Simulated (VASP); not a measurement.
# Sn (Fd-3m) in VASP: further runs

Sn is run at these levels: PBEsol, LDA; tasks: elastic constants, vibrations by perturbation theory.

Program: VASP 6.6.1. These are calculated values, not measurements. Logs are shortened: lines on timing, memory, paths and dates and some standing lists are left out, and cuts for length are marked.

### 1 The cell of the first run

The structure is cubic, space group Fd-3m (No. 227). The conventional cell has a = 6.467 Å, b = 6.467 Å, c = 6.467 Å, α = 90.00°, β = 90.00°, γ = 90.00°. Within 3.7 Å of Sn (site symmetry -43m) lie 4 Sn at 2.80 Å.

### 2 Elastic constants, PBEsol

File INCAR:

```
SYSTEM = Sn
PREC = Accurate ; ENCUT = 600
EDIFF = 1E-8 ; ISMEAR = -1
SIGMA = 0.05 ; LREAL = .FALSE.
LASPH = .TRUE. ; NELM = 80
ALGO = Normal ; ISIF = 3
LWAVE = .FALSE. ; LCHARG = .FALSE.
GGA = PS ; NBANDS = 21
IBRION = 6 ; NFREE = 2
POTIM = 0.015 ; NSW = 1
```

File KPOINTS:

```
Automatic mesh
0
G
  5 5 5
  0 0 0
```

File POSCAR:

```
Sn
1.0
    0.0000000000      3.2333428000      3.2333428000
    3.2333428000      0.0000000000      3.2333428000
    3.2333428000      3.2333428000      0.0000000000
Sn
2
Direct
    0.7500000000      0.7500000000      0.7500000000
    0.5000000000      0.5000000000      0.5000000000
```

Potentials or basis: VASP PAW PBE potentials, release 64 (Sn_d).

Run with:

```
cat potpaw_PBE.64/Sn_d/POTCAR > POTCAR
mpirun -np 1 vasp_std > vasp.out
```

OUTCAR:

```text
SYSTEM = Sn
   PREC = Accurate
   ENCUT = 600
   EDIFF = 1E-8
   ISMEAR = -1
   LREAL = .FALSE.
   LASPH = .TRUE.
   NELM = 80
   ISIF = 3
   GGA = PS
   IBRION = 6
   NFREE = 2
   POTIM = 0.015
   NSW = 1

 ion  position               nearest neighbor table
   1  0.750  0.750  0.750-   2 2.80   2 2.80   2 2.80   2 2.80
   2  0.500  0.500  0.500-   1 2.80   1 2.80   1 2.80   1 2.80

  LATTYP: Found a face centered cubic cell.
 ALAT       =     6.4666856000

  Lattice vectors:

 A1 = (   0.0000000000,   3.2333428000,   3.2333428000)
 A2 = (   3.2333428000,   0.0000000000,   3.2333428000)
 A3 = (   3.2333428000,   3.2333428000,   0.0000000000)

Analysis of symmetry for initial positions (statically):
=====================================================================
 Subroutine PRICEL returns:
 Original cell was already a primitive cell.

 Routine SETGRP: Setting up the symmetry group for a
 face centered cubic supercell.

 Subroutine GETGRP returns: Found 48 space group operations
 (whereof 24 operations were pure point group operations)
 out of a pool of 48 trial point group operations.

The static configuration has the point symmetry T_d .
 The point group associated with its full space group is O_h .

Analysis of symmetry for dynamics (positions and initial velocities):
=====================================================================
 Subroutine PRICEL returns:
 Original cell was already a primitive cell.

 Routine SETGRP: Setting up the symmetry group for a
 face centered cubic supercell.

 Subroutine GETGRP returns: Found 48 space group operations
 (whereof 24 operations were pure point group operations)
 out of a pool of 48 trial point group operations.

The dynamic configuration has the point symmetry T_d .
 The point group associated with its full space group is O_h .

 Subroutine INISYM returns: Found 48 space group operations
 (whereof 24 operations are pure point group operations),
 and found     1 'primitive' translations

----------------------------------------------------------------------------------------

                                     Primitive cell

  volume of cell :      67.6060

  direct lattice vectors                    reciprocal lattice vectors
     0.000000000  3.233342800  3.233342800    -0.154638723  0.154638723  0.154638723
     3.233342800  0.000000000  3.233342800     0.154638723 -0.154638723  0.154638723
     3.233342800  3.233342800  0.000000000     0.154638723  0.154638723 -0.154638723

  length of vectors
     4.572637240  4.572637240  4.572637240     0.267842124  0.267842124  0.267842124

  position of ions in fractional coordinates (direct lattice)
     0.750000000  0.750000000  0.750000000
     0.500000000  0.500000000  0.500000000

  ion indices of the primitive-cell ions
   primitive index   ion index
                 1           1
                 2           2

----------------------------------------------------------------------------------------

 KPOINTS: Automatic mesh

Automatic generation of k-mesh.
 Grid dimensions read from file:
 generate k-points for:    5    5    5

 Generating k-lattice:

  Cartesian coordinates                     Fractional coordinates (reciprocal lattice)
[... 88 lines left out ...]
 Free energy of the ion-electron system (eV)
  ---------------------------------------------------
  ext. energy  EPLUGINS =         0.00000000
  ---------------------------------------------------
  free energy    TOTEN  =        -8.37585672 eV

  energy without entropy =       -8.37182245  energy(sigma->0) =       -8.37383958

------------------------ aborting loop because EDIFF is reached ----------------------------------------

  FORCE on cell =-STRESS in cart. coord.  units (eV):
  Direction    XX          YY          ZZ          XY          YZ          ZX
  --------------------------------------------------------------------------------------
  -------------------------------------------------------------------------------------
  Total        0.7298129      0.7298129      0.7298129      0.0000000      0.0000000      0.0000000
  in kB       17.2956490     17.2956490     17.2956490      0.0000000      0.0000000      0.0000000
  external PRESSURE =      17.2956490 kB  Pullay stress =       0.0000000 kB
[... 89 lines left out ...]
  FREE ENERGIE OF THE ION-ELECTRON SYSTEM (eV)
  ---------------------------------------------------
  free  energy   TOTEN  =        -8.3615569947 eV

  energy  without entropy=       -8.3574664985  energy(sigma->0) =       -8.35951175

[... ionic steps 4 to 12 ...]

--------------------------------------- Ionic step       13  -------------------------------------------

 number of electron      28.0000004 magnetization

------------------------ aborting loop because EDIFF is reached ----------------------------------------
[... 67 lines left out ...]
--------------------------------------- Ionic step       15  -------------------------------------------

 number of electron      28.0000004 magnetization

 Free energy of the ion-electron system (eV)
  ---------------------------------------------------
  ext. energy  EPLUGINS =         0.00000000
  ---------------------------------------------------
  free energy    TOTEN  =        -8.37500680 eV

  energy without entropy =       -8.37104642  energy(sigma->0) =       -8.37302661

 E-fermi :   5.5699     XC(G=0):  -9.1021

 val. band max:        5.1526847331   @ k =   0.2000   0.0000   0.0000
 cond. band min:       5.6177008159   @ k =   0.0000   0.4000   0.0000
 fundamental gap:      0.4650160828
 Fermi energy:         5.5699379791

 k-point     1 :       0.0000    0.0000    0.0000
  band No.  band energies     occupation
      1     -16.0039      2.00000
      2     -15.9987      2.00000
      3     -15.9933      2.00000
      4     -15.9371      2.00000
      5     -15.9371      2.00000
      6     -15.6183      2.00000
[... 565 lines left out ...]
     20      14.1065      0.00000
     21      16.3015      0.00000

 [... further k-points ...]

------------------------ aborting loop because EDIFF is reached ----------------------------------------

  FORCE on cell =-STRESS in cart. coord.  units (eV):
  Direction    XX          YY          ZZ          XY          YZ          ZX
  --------------------------------------------------------------------------------------
  -------------------------------------------------------------------------------------
  Total        0.7265103      0.7316073      0.7316073      0.0000000      0.1585132      0.0000000
  in kB       17.2173824     17.3381738     17.3381738      0.0000000      3.7565647      0.0000000
  external PRESSURE =      17.2979100 kB  Pullay stress =       0.0000000 kB
[... 17 lines left out ...]
  FREE ENERGIE OF THE ION-ELECTRON SYSTEM (eV)
  ---------------------------------------------------
  free  energy   TOTEN  =        -8.3750068020 eV

  energy  without entropy=       -8.3710464207  energy(sigma->0) =       -8.37302661

 INTERNAL STRAIN TENSORS FROM STRAINED CELLS
 ============================================

 INTERNAL STRAIN TENSOR FOR ION    1 for displacements in x,y,z  (eV/Angst):
          X           Y           Z          XY          YZ          ZX
  --------------------------------------------------------------------------------
  x    -0.00000     0.00000     0.00000     0.00000   -10.46879     0.00000
  y     0.00000    -0.00000     0.00000     0.00000     0.00000   -10.46958
  z     0.00000     0.00000     0.00000   -10.47116     0.00000     0.00000

 INTERNAL STRAIN TENSORS FROM DISPLACED ATOMS
 ============================================

 INTERNAL STRAIN TENSOR FOR ION    1 for displacements in x,y,z  (eV/Angst):
          X           Y           Z          XY          YZ          ZX
  --------------------------------------------------------------------------------
  x    -0.00000     0.00000     0.00000     0.00000   -10.57310     0.00000
  y     0.00000     0.00000     0.00000     0.00000     0.00000   -10.57310
  z     0.00000     0.00000    -0.00000   -10.57310     0.00000     0.00000

 INTERNAL STRAIN TENSOR FOR ION    2 for displacements in x,y,z  (eV/Angst):
          X           Y           Z          XY          YZ          ZX
  --------------------------------------------------------------------------------
  x     0.00000     0.00000     0.00000    -0.00000    10.57310     0.00000
  y     0.00000    -0.00000     0.00000     0.00000    -0.00000    10.57310
  z     0.00000     0.00000     0.00000    10.57310     0.00000    -0.00000

 Eigenvectors and eigenvalues of the dynamical matrix
 ----------------------------------------------------

   1 f  =    5.576359 THz    35.037299 2PiTHz  186.007326 cm-1    23.061959 meV
             X         Y         Z           dx          dy          dz
      4.850014  4.850014  4.850014     0.000000   -0.707107    0.000000
      3.233343  3.233343  3.233343     0.000000    0.707107    0.000000
[... 21 lines left out ...]
   6 f  =    0.000000 THz     0.000000 2PiTHz    0.000000 cm-1     0.000000 meV
             X         Y         Z           dx          dy          dz
      4.850014  4.850014  4.850014     0.000000    0.000000    0.707107
      3.233343  3.233343  3.233343     0.000000    0.000000    0.707107

--------------------------------------------------------------------------------------------------------

 ELASTIC MODULI CONTR FROM IONIC RELAXATION (kBar)
 Direction    XX          YY          ZZ          XY          YZ          ZX
 --------------------------------------------------------------------------------
 XX          -0.0000      0.0000      0.0000      0.0000     -0.0000      0.0000
 YY           0.0000     -0.0000      0.0000      0.0000     -0.0000      0.0000
 ZZ           0.0000      0.0000     -0.0000     -0.0000      0.0000      0.0000
 XY           0.0000      0.0000     -0.0000   -350.8108      0.0000      0.0000
 YZ          -0.0000     -0.0000      0.0000      0.0000   -350.8108      0.0000
 ZX           0.0000      0.0000      0.0000      0.0000      0.0000   -350.8108
 --------------------------------------------------------------------------------

 TOTAL ELASTIC MODULI (kBar)
 Direction    XX          YY          ZZ          XY          YZ          ZX
 --------------------------------------------------------------------------------
 XX         684.1250    377.2862    377.2862     -0.0000     -0.0000      0.0000
 YY         377.2862    684.1250    377.2862      0.0000      0.0000      0.0000
 ZZ         377.2862    377.2862    684.1250     -0.0000     -0.0000     -0.0000
 XY          -0.0000      0.0000     -0.0000     92.0696      0.0000      0.0000
 YZ          -0.0000      0.0000     -0.0000      0.0000     92.0696      0.0000
 ZX           0.0000      0.0000     -0.0000      0.0000      0.0000     92.0696
 --------------------------------------------------------------------------------
```

Run time: 9.3 min. Hardware: 1 thread of Intel Xeon Platinum 8259CL at 2.50GHz (Skylake/Cascade Lake), shared host; peak memory 0.29 GiB.

Results:

```yaml
Elastic_constants_C11_C12_C44: 70, 39, 9 GPa
Voigt_bulk_modulus: 50 GPa
Highest_phonon_frequency_at_Γ: 186 cm⁻¹
```

Phonon frequencies in cm⁻¹ (negative: imaginary):
```
              q point        frequencies
(0.000, 0.000, 0.000)  0 0 0 186 186 186
```

Elastic tensor in Voigt notation (GPa, in the Cartesian axes of the cell as first typed):
```
70 39 39  0  0  0
39 70 39  0  0  0
39 39 70  0  0  0
 0  0  0  9  0  0
 0  0  0  0  9  0
 0  0  0  0  0  9
```

Clamped-ion elastic tensor (GPa):
```
70 39 39  0  0  0
39 70 39  0  0  0
39 39 70  0  0  0
 0  0  0 44  0  0
 0  0  0  0 44  0
 0  0  0  0  0 44
```

Pressure term: the cell is under a pressure of 1.7 GPa, the mean of the first three numbers on the first "in kB" line of OUTCAR. By convention, VASP's IBRION = 6 tables give the curvature of the energy in logarithmic strain, while the moduli and stability follow from the slopes of stress against strain. In a stressed cell the two differ by the pressure in the nine constants of the upper-left block (C11, C12, …, C33). So 1.7 GPa was added to those nine, and the others, such as C44, are unchanged. That makes C11 70 GPa in place of 68, and the Voigt bulk modulus 50 GPa in place of 48. The table in the OUTCAR excerpt is as VASP printed it.

Caveat: the cell is under stress, which shifts elastic constants; the PAW data sets were made with another functional, which shifts forces and pressure a little; spin-orbit coupling is left out, which moves the levels of the heavy elements.

### 3 Vibrations by perturbation theory, PBEsol

File INCAR:

```
SYSTEM = Sn
ALGO = Normal
EDIFF = 1E-8
ENCUT = 520
GGA = PS
IBRION = 8
ISIF = 2
ISMEAR = -1
LASPH = .True.
LCHARG = .True.
LREAL = .False.
LWAVE = .False.
NELM = 60
NSW = 1
PREC = Accurate
SIGMA = 0.05
```

File KPOINTS:

```
k-points
0
Gamma
  6 6 6
  0 0 0
```

POSCAR is that of step 2.

Potentials or basis: VASP PAW PBE potentials, release 64 (Sn_d).

Run with:

```
cat potpaw_PBE.64/Sn_d/POTCAR > POTCAR
mpirun -np 1 vasp_std > vasp.out
```

OUTCAR:

```text
SYSTEM = Sn
   EDIFF = 1E-8
   ENCUT = 520
   GGA = PS
   IBRION = 8
   ISIF = 2
   ISMEAR = -1
   LASPH = .True.
   LREAL = .False.
   NELM = 60
   NSW = 1
   PREC = Accurate

 ion  position               nearest neighbor table
   1  0.750  0.750  0.750-   2 2.80   2 2.80   2 2.80   2 2.80
   2  0.500  0.500  0.500-   1 2.80   1 2.80   1 2.80   1 2.80

  LATTYP: Found a face centered cubic cell.
 ALAT       =     6.4666856000

  Lattice vectors:

 A1 = (   0.0000000000,   3.2333428000,   3.2333428000)
 A2 = (   3.2333428000,   0.0000000000,   3.2333428000)
 A3 = (   3.2333428000,   3.2333428000,   0.0000000000)

Analysis of symmetry for initial positions (statically):
=====================================================================
 Subroutine PRICEL returns:
 Original cell was already a primitive cell.

 Routine SETGRP: Setting up the symmetry group for a
 face centered cubic supercell.

 Subroutine GETGRP returns: Found 48 space group operations
 (whereof 24 operations were pure point group operations)
 out of a pool of 48 trial point group operations.

The static configuration has the point symmetry T_d .
 The point group associated with its full space group is O_h .

Analysis of symmetry for dynamics (positions and initial velocities):
=====================================================================
 Subroutine PRICEL returns:
 Original cell was already a primitive cell.

 Routine SETGRP: Setting up the symmetry group for a
 face centered cubic supercell.

[... 507 lines left out ...]

 POSITION                                       TOTAL-FORCE (eV/Angst)
 -----------------------------------------------------------------------------------
      4.85001      4.85001      4.85001         0.000000      0.000000      0.000000
      3.23334      3.23334      3.23334        -0.000000     -0.000000     -0.000000
 -----------------------------------------------------------------------------------
    total drift:                                0.000000      0.000000      0.000000

  FREE ENERGIE OF THE ION-ELECTRON SYSTEM (eV)
  ---------------------------------------------------
  free  energy   TOTEN  =        -8.4200637823 eV

  energy  without entropy=       -8.4180047778  energy(sigma->0) =       -8.41903428

[... ionic steps 2 to 3 ...]

--------------------------------------- Ionic step        4  -------------------------------------------

 Free energy of the ion-electron system (eV)
  ---------------------------------------------------
  ---------------------------------------------------
  free energy    TOTEN  =        -0.22074438 eV

  energy without entropy =       -0.22074438

------------------------ aborting loop because EDIFF is reached ----------------------------------------

 INTERNAL STRAIN TENSOR  FOR ION    1  DIRECTION 1   (eV/Angst):
 -----------------------------------------------------------------------------
     0.02433  0.00000  0.00000
     0.00000 -0.01039 -9.39495
     0.00000 -9.39495 -0.01039

 INTERNAL STRAIN TENSOR FOR ION    2 for displacements in x,y,z  (eV/Angst):
          X           Y           Z          XY          YZ          ZX
  --------------------------------------------------------------------------------
  x     0.00000     0.00000     0.00000     0.00000     9.39495     0.00000
  y    -0.00000     0.00000    -0.00000     0.00000     0.00000     9.39495
  z     0.00000     0.00000     0.00000     9.39495     0.00000     0.00000

 SECOND DERIVATIVES (NOT SYMMETRIZED)
 ------------------------------------
               1X          1Y          1Z          2X          2Y          2Z
  1X    -8.034777    0.000000    0.000000    8.034777    0.000000    0.000000
  1Y     0.000000   -8.034777    0.000000    0.000000    8.034777    0.000000
  1Z     0.000000    0.000000   -8.034777    0.000000    0.000000    8.034777
  2X     8.034777    0.000000    0.000000   -8.034777    0.000000    0.000000
  2Y     0.000000    8.034777    0.000000    0.000000   -8.034777    0.000000
  2Z     0.000000    0.000000    8.034777    0.000000    0.000000   -8.034777

 Eigenvectors and eigenvalues of the dynamical matrix
 ----------------------------------------------------

   1 f  =    5.751869 THz    36.140058 2PiTHz  191.861692 cm-1    23.787807 meV
             X         Y         Z           dx          dy          dz
      4.850014  4.850014  4.850014     0.000000   -0.707107    0.000000
      3.233343  3.233343  3.233343     0.000000    0.707107    0.000000
[... 21 lines left out ...]
   6 f  =    0.000000 THz     0.000000 2PiTHz    0.000000 cm-1     0.000000 meV
             X         Y         Z           dx          dy          dz
      4.850014  4.850014  4.850014     0.000000    0.000000    0.707107
      3.233343  3.233343  3.233343     0.000000    0.000000    0.707107

--------------------------------------------------------------------------------------------------------

 ELASTIC MODULI CONTR FROM IONIC RELAXATION (kBar)
 Direction    XX          YY          ZZ          XY          YZ          ZX
 --------------------------------------------------------------------------------
 XX          -0.0000      0.0000     -0.0000      0.0000      0.0000      0.0000
 YY           0.0000     -0.0000     -0.0000      0.0000     -0.0000      0.0000
 ZZ          -0.0000     -0.0000     -0.0000      0.0000     -0.0000      0.0000
 XY           0.0000      0.0000      0.0000   -260.3398      0.0000      0.0000
 YZ           0.0000     -0.0000     -0.0000      0.0000   -260.3398      0.0000
 ZX           0.0000      0.0000      0.0000      0.0000      0.0000   -260.3398
 --------------------------------------------------------------------------------
```

stdout:

```text
POSCAR found type information on POSCAR Sn
 POSCAR found :  1 types and       2 ions
 scaLAPACK will be used
 -----------------------------------------------------------------------------
|                                                                             |
|                                                                             |
|     You enforced a specific xc type in the INCAR file but a different       |
|     I HOPE YOU KNOW WHAT YOU ARE DOING!                                     |
|                                                                             |
 -----------------------------------------------------------------------------

 LDA part: xc-table for (Slater+PW92), standard interpolation
 POSCAR, INCAR and KPOINTS ok, starting setup
 FFT: planning ... GRIDC
 FFT: planning ... GRID_SOFT
 FFT: planning ... GRID
 WAVECAR not read
 entering main loop
 Linear response reoptimize wavefunctions to high precision
 Linear response DOF=           1
 Linear response progress:
 first order change of Fermi-energy   0.11987E-03
 force on displaced ion       1 direction 1 :  -8.035  -0.000  -0.000
 Linear response finished
```

It took 4.4 min on 1 thread of AMD EPYC 7R13, shared host; peak memory 0.27 GiB.

What came out:

```yaml
Highest_phonon_frequency_at_Γ: 192 cm⁻¹
```

Phonon frequencies in cm⁻¹ (negative: imaginary):
```tsv
q point	frequencies
(0.000, 0.000, 0.000)	0 0 0 192 192 192
```

Caveat: the cell wasn't relaxed at this level first, which shifts response properties; the PAW data sets were made with another functional, which shifts forces and pressure a little; spin-orbit coupling is left out, which moves the levels of the heavy elements.

(Part 1 of 2 ends here.)
